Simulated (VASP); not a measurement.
Crystal: PbS.

```
CELL_PARAMETERS angstrom
3.65366 0.00000 0.00000
0.00000 3.65366 0.00000
0.00000 0.00000 3.65366
ATOMIC_POSITIONS crystal
Pb 0.00000 0.00000 0.00000
S 0.50000 0.50000 0.50000
```

Base run:

- Program: VASP 6.6.1
- Functional: r2SCAN
- Potentials or basis: VASP PAW PBE potentials, release 64 (Pb_d, S)
- Cutoff: 550 eV
- k mesh: 7 × 7 × 7
- Occupations: fermi-dirac, width 0.05 eV
- Spin: no spin polarisation

Its results: band gap on the k mesh 0.33 eV, indirect (least direct gap 1.66 eV); pressure -0.7 GPa.

Problem. After a change of settings the same cell gave: band gap on the k mesh 0.17 eV, indirect (least direct gap 1.48 eV); pressure 2.0 GPa. Which change was it?
A. functional from r2SCAN to RPBE; cutoff from 550 eV to 520 eV
B. functional from r2SCAN to PBE-based screened hybrid; cutoff from 550 eV to 520 eV; k mesh from 7 × 7 × 7 to 4 × 4 × 4
C. cutoff from 550 eV to 520 eV; dispersion from none to D3(BJ)
D. functional from r2SCAN to PBE; cutoff from 550 eV to 520 eV; occupations from fermi-dirac, width 0.05 eV to gaussian, width 0.022 eV

Solution. A.

r2SCAN gives the wider gap, since meta-GGAs in the generalised Kohn-Sham scheme recover part of the derivative discontinuity.

Caveats: the PAW data sets were made with another functional, which shifts forces and pressure a little; spin-orbit coupling is left out, which moves the levels of the heavy elements.

Cost: 13 timed runs behind this (inputs of 2 atoms) needed 6.7 s to 14 min of wall time each (median 15 s), on one MPI rank of various AMD EPYC and Intel Xeon processors. Among them: RPBE single point, 8.9 s; PBE single point (5 runs), 6.7 to 15 s each; r2SCAN single point (2 runs), 35 to 48 s each; r2SCAN+D3(BJ) single point, 48 s; r2SCAN single point with spin-orbit coupling, 4.6 min. This isn't a like-for-like benchmark. The hosts were shared with other jobs.
